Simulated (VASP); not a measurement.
# Ag in VASP: single point with PBE

Aim: the single point of Ag with PBE.

All numbers are computed with VASP 6.6.1; they aren't measurements. Logs are shortened: lines on timing, memory, paths and dates and some standing lists are left out, and cuts for length are marked.

## (1) The cell of the first run

The cell holds a sublattice, 1 atom: a = 4.122 Å, b = 4.122 Å, c = 4.122 Å, α = 90.00°, β = 90.00°, γ = 90.00°.

## (2) Single point, PBE

INCAR reads:

```
SYSTEM = Ag
  ALGO = Normal
  EDIFF = 1E-6
  ENCUT = 400
  GGA = PE
  GGA_COMPAT = .FALSE.
  ISIF = 2
  ISMEAR = 0
  LASPH = .TRUE.
  LCHARG = .FALSE.
  LREAL = .FALSE.
  LWAVE = .FALSE.
  NBANDS = 12
  NELM = 120
  PREC = Accurate
  SIGMA = 0.1
```

KPOINTS reads:

```
k-points
0
G
  8 8 8
  0 0 0
```

POSCAR reads:

```
Ag
1.0
    4.1216315400      0.0000000000      0.0000000000
    0.0000000000      4.1216315400      0.0000000000
    0.0000000000      0.0000000000      4.1216315400
Ag
1
Direct
    0.5000000000      0.5000000000      0.5000000000
```

Potentials or basis: VASP PAW PBE potentials, release 64 (Ag).

Started as:

```
$ cat potpaw_PBE.64/Ag/POTCAR > POTCAR
$ mpirun -np 1 vasp_std > vasp.out
```

OUTCAR:

```text
SYSTEM = Ag
   EDIFF = 1E-6
   ENCUT = 400
   GGA = PE
   ISIF = 2
   ISMEAR = 0
   LASPH = .TRUE.
   LREAL = .FALSE.
   NELM = 120
   PREC = Accurate

 ion  position               nearest neighbor table
   1  0.500  0.500  0.500-

  LATTYP: Found a simple cubic cell.
 ALAT       =     4.1216315400

  Lattice vectors:

 A1 = (   4.1216315400,   0.0000000000,   0.0000000000)
 A2 = (   0.0000000000,   4.1216315400,   0.0000000000)
 A3 = (   0.0000000000,   0.0000000000,   4.1216315400)

Analysis of symmetry for initial positions (statically):
=====================================================================
 Subroutine PRICEL returns:
 Original cell was already a primitive cell.

 Routine SETGRP: Setting up the symmetry group for a
 simple cubic supercell.

 Subroutine GETGRP returns: Found 48 space group operations
 (whereof 48 operations were pure point group operations)
 out of a pool of 48 trial point group operations.

The static configuration has the point symmetry O_h .

Analysis of symmetry for dynamics (positions and initial velocities):
=====================================================================
 Subroutine PRICEL returns:
 Original cell was already a primitive cell.

 Routine SETGRP: Setting up the symmetry group for a
 simple cubic supercell.

 Subroutine GETGRP returns: Found 48 space group operations
 (whereof 48 operations were pure point group operations)
 out of a pool of 48 trial point group operations.

The dynamic configuration has the point symmetry O_h .

 Subroutine INISYM returns: Found 48 space group operations
 (whereof 48 operations are pure point group operations),
 and found     1 'primitive' translations

----------------------------------------------------------------------------------------

                                     Primitive cell

  volume of cell :      70.0176

  direct lattice vectors                    reciprocal lattice vectors
     4.121631540  0.000000000  0.000000000     0.242622367  0.000000000  0.000000000
     0.000000000  4.121631540  0.000000000     0.000000000  0.242622367  0.000000000
     0.000000000  0.000000000  4.121631540     0.000000000  0.000000000  0.242622367

  length of vectors
     4.121631540  4.121631540  4.121631540     0.242622367  0.242622367  0.242622367

  position of ions in fractional coordinates (direct lattice)
     0.500000000  0.500000000  0.500000000

  ion indices of the primitive-cell ions
   primitive index   ion index
                 1           1

----------------------------------------------------------------------------------------

 KPOINTS: k-points

Automatic generation of k-mesh.
 Grid dimensions read from file:
 generate k-points for:    8    8    8

 Generating k-lattice:

  Cartesian coordinates                     Fractional coordinates (reciprocal lattice)
     0.030327796  0.000000000  0.000000000     0.125000000  0.000000000  0.000000000
     0.000000000  0.030327796  0.000000000     0.000000000  0.125000000  0.000000000
     0.000000000  0.000000000  0.030327796     0.000000000  0.000000000  0.125000000

  Length of vectors
     0.030327796  0.030327796  0.030327796

  Shift w.r.t. Gamma in fractional coordinates (k-lattice)
     0.000000000  0.000000000  0.000000000

 Subroutine IBZKPT returns following result:
 ===========================================

 Found     35 irreducible k-points:

 Following reciprocal coordinates:
            Coordinates               Weight
  0.000000  0.000000  0.000000      1.000000
  0.125000  0.000000  0.000000      6.000000
  0.250000  0.000000  0.000000      6.000000
  0.375000  0.000000  0.000000      6.000000
  0.500000  0.000000  0.000000      3.000000
  0.125000  0.125000  0.000000     12.000000
[... 16 lines left out ...]
  0.375000  0.375000  0.125000     24.000000
  0.500000  0.375000  0.125000     24.000000
 [... further k-points ...]
   k-points           NKPTS =     35   k-points in BZ     NKDIM =     35   number of bands    NBANDS=     12
   number of dos      NEDOS =    301   number of ions     NIONS =      1
   total plane-waves  NPLWV =  21952
   dimension x,y,z NGX =    28 NGY =   28 NGZ =   28
   dimension x,y,z NGXF=    56 NGYF=   56 NGZF=   56
   ions per type =               1
   NGX,Y,Z   is equivalent  to a cutoff of  11.29, 11.29, 11.29 a.u.
   NGXF,Y,Z  is equivalent  to a cutoff of  22.59, 22.59, 22.59 a.u.
 SYSTEM =  Ag
   PREC   = accura    normal or accurate (medium, high low for compatibility)
   ISTART =      0    job   : 0-new  1-cont  2-samecut
   ICHARG =      2    charge: 1-file 2-atom 10-const
   ISPIN  =      1    spin polarized calculation?
   LNONCOLLINEAR =      F non collinear calculations
   LSORBIT =      F    spin-orbit coupling
   LASPH  =      T    aspherical Exc in radial PAW
   ENCUT  =  400.0 eV  29.40 Ry    5.42 a.u.   6.72  6.72  6.72*2*pi/ulx,y,z
   NELM   =    120;   NELMIN=  2; NELMDL= -5     # of ELM steps
   EDIFF  = 0.1E-05   stopping-criterion for ELM
   LREAL  =      F    real-space projection
   EDIFFG = 0.1E-04   stopping-criterion for IOM
   NSW    =      0    number of steps for IOM
   IBRION =     -1    ionic relax: 0-MD 1-quasi-New 2-CG
   NFREE  =      0    steps in history (QN), initial steepest desc. (CG)
   ISIF   =      2    stress and relaxation
   ISYM   =      2    0-nonsym 1-usesym 2-fastsym
   POTIM  = 0.5000    time-step for ionic-motion
   TEBEG  =    0.0;   TEEND  =   0.0 temperature during run
   PSTRESS=    0.0 pullay stress
   NELECT =      11.0000    total number of electrons
   NUPDOWN=      -1.0000    fix difference up-down
   EMIN   =  10.00;   EMAX   =-10.00  energy-range for DOS
   EFERMI =   0.00;   METHOD = LEGACY
   ISMEAR =     0;   SIGMA  =   0.10  broadening in eV -4-tet -1-fermi 0-gaus
   EFERMI_NEDOS =   21; number of points for ismear=-14 and -15
   IALGO  =     38    algorithm
   IMIX   =      4    mixing-type and parameters
     AMIX     =   0.40;   BMIX     =  1.00
     AMIX_MAG =   1.60;   BMIX_MAG =  1.00
  volume/ion in A,a.u.               =      70.02       472.50
  Fermi-wavevector in a.u.,A,eV,Ry     =   0.883358  1.669304 10.616908  0.780321
  Thomas-Fermi vector in A             =   2.004113
   LORBIT       =      0    0 simple, 1 ext, 2 COOP (PROOUT), +10 PAW based schemes
   GGA     = PE    functional components
   LHFCALC =     F    Hartree Fock is set to
   AEXX    =    0.0000 exact exchange contribution
   IVDW    =     0    specifies the selected vdW correction
   LEPSILON=     F    determine dielectric tensor
   LRPA    =     F    only Hartree local field effects (RPA)
 non-spin polarized calculation
 Gauss-broadening in eV      SIGMA  =   0.10
  energy-cutoff  :      400.00
  volume of cell :       70.02
 maximum number of plane-waves:      1328
 NGX is ok and might be reduce to    28
   NGX = 13   NGY = 13   NGZ = 13

 number of electron      11.0000013 magnetization

 Free energy of the ion-electron system (eV)
  ---------------------------------------------------
  ext. energy  EPLUGINS =         0.00000000
  ---------------------------------------------------
  free energy    TOTEN  =        -0.80360509 eV

  energy without entropy =       -0.79713588  energy(sigma->0) =       -0.80037049

 E-fermi :  -1.4424     XC(G=0):  -5.6807

 val. band max:       -1.4819875146   @ k =   0.3750   0.2500   0.1250
 cond. band min:      -1.4269089464   @ k =   0.5000   0.1250   0.1250
 fundamental gap:      0.0550785682
 Fermi energy:        -1.4424056925

 k-point     1 :       0.0000    0.0000    0.0000
  band No.  band energies     occupation
      1      -4.6312      2.00000
      2      -4.6312      2.00000
      3      -4.3613      2.00000
      4      -4.3613      2.00000
      5      -4.3613      2.00000
      6      -3.2430      2.00000
      7       5.7215      0.00000
      8       5.7215      0.00000
      9       5.7215      0.00000
     10       7.2284      0.00000
     11       8.1166      0.00000
     12       8.1166      0.00000

 k-point     2 :       0.1250    0.0000    0.0000
  band No.  band energies     occupation
      1      -4.6282      2.00000
      2      -4.6044      2.00000
      3      -4.3727      2.00000
      4      -4.3727      2.00000
      5      -4.3602      2.00000
      6      -3.1107      2.00000
      7       4.3563      0.00000
      8       5.8607      0.00000
      9       5.8607      0.00000
     10       7.5824      0.00000
     11       8.2260      0.00000
     12       9.4722      0.00000

 k-point     3 :       0.2500    0.0000    0.0000
  band No.  band energies     occupation
      1      -4.6211      2.00000
      2      -4.5452      2.00000
      3      -4.4002      2.00000
      4      -4.4002      2.00000
      5      -4.3578      2.00000
      6      -2.7124      2.00000
      7       2.5780      0.00000
      8       6.2459      0.00000
      9       6.2459      0.00000
     10       7.9608      0.00000
     11       8.5574      0.00000
     12      11.5502      0.00000
[... 286 lines left out ...]
 k-point    23 :       0.3750    0.3750    0.1250
  band No.  band energies     occupation
      1      -4.5308      2.00000
      2      -4.5113      2.00000
      3      -4.4362      2.00000
      4      -4.4347      2.00000
      5      -4.3382      2.00000
      6      -0.9073      0.00000
      7       2.2602      0.00000
      8       2.3614      0.00000
      9       5.7106      0.00000
     10       6.5205      0.00000
     11       9.5277      0.00000
     12       9.9463      0.00000

 k-point    24 :       0.5000    0.3750    0.1250
  band No.  band energies     occupation
      1      -4.5473      2.00000
      2      -4.5057      2.00000
      3      -4.4469      2.00000
      4      -4.4336      2.00000
      5      -4.3092      2.00000
      6      -0.4995      0.00000
      7       1.5897      0.00000
      8       2.6492      0.00000
      9       5.1263      0.00000
     10       6.8470      0.00000
     11       9.1668      0.00000
     12      10.1957      0.00000

 [... further k-points ...]
[... 5 lines left out ...]
  --------------------------------------------------------------------------------------
  -------------------------------------------------------------------------------------
  Total       -1.1080946     -1.1080946     -1.1080946      0.0000000      0.0000000      0.0000000
  in kB      -25.3559527    -25.3559527    -25.3559527      0.0000000      0.0000000      0.0000000
  external PRESSURE =     -25.3559527 kB  Pullay stress =       0.0000000 kB

 VOLUME and BASIS-vectors are now :
 -----------------------------------------------------------------------------
  energy-cutoff  :      400.00
  volume of cell :       70.02
      direct lattice vectors                 reciprocal lattice vectors
     4.121631540  0.000000000  0.000000000     0.242622367  0.000000000  0.000000000
     0.000000000  4.121631540  0.000000000     0.000000000  0.242622367  0.000000000
     0.000000000  0.000000000  4.121631540     0.000000000  0.000000000  0.242622367

 POSITION                                       TOTAL-FORCE (eV/Angst)
 -----------------------------------------------------------------------------------
      2.06082      2.06082      2.06082         0.000000      0.000000      0.000000
 -----------------------------------------------------------------------------------
    total drift:                                0.000000      0.000000      0.000000

  FREE ENERGIE OF THE ION-ELECTRON SYSTEM (eV)
  ---------------------------------------------------
  free  energy   TOTEN  =        -0.8036050915 eV

  energy  without entropy=       -0.7971358828  energy(sigma->0) =       -0.80037049
```

It took 13 s on 1 thread of Intel Xeon Platinum 8375C at 2.90GHz (Ice Lake), shared host; peak memory 0.16 GiB.

What came out:

```yaml
Free_energy: -0.8036 eV
Pressure: -2.5 GPa
```

Levels at points of the mesh, in eV from the Fermi level:
```csv
k point,band 2,band 3,band 4,band 5,band 6,band 7,band 8,band 9
"(0.00, 0.00, 0.00)",-3.19,-2.92,-2.92,-2.92,-1.80,7.16,7.16,7.16
"(0.50, 0.00, 0.00)",-3.03,-3.00,-3.00,-2.91,-0.22,1.81,8.46,8.46
"(0.50, 0.50, 0.00)",-3.10,-2.98,-2.98,-2.84,1.24,3.22,3.22,5.88
"(0.50, 0.50, 0.50)",-3.10,-3.10,-2.83,-2.83,2.72,4.53,4.53,4.53
```
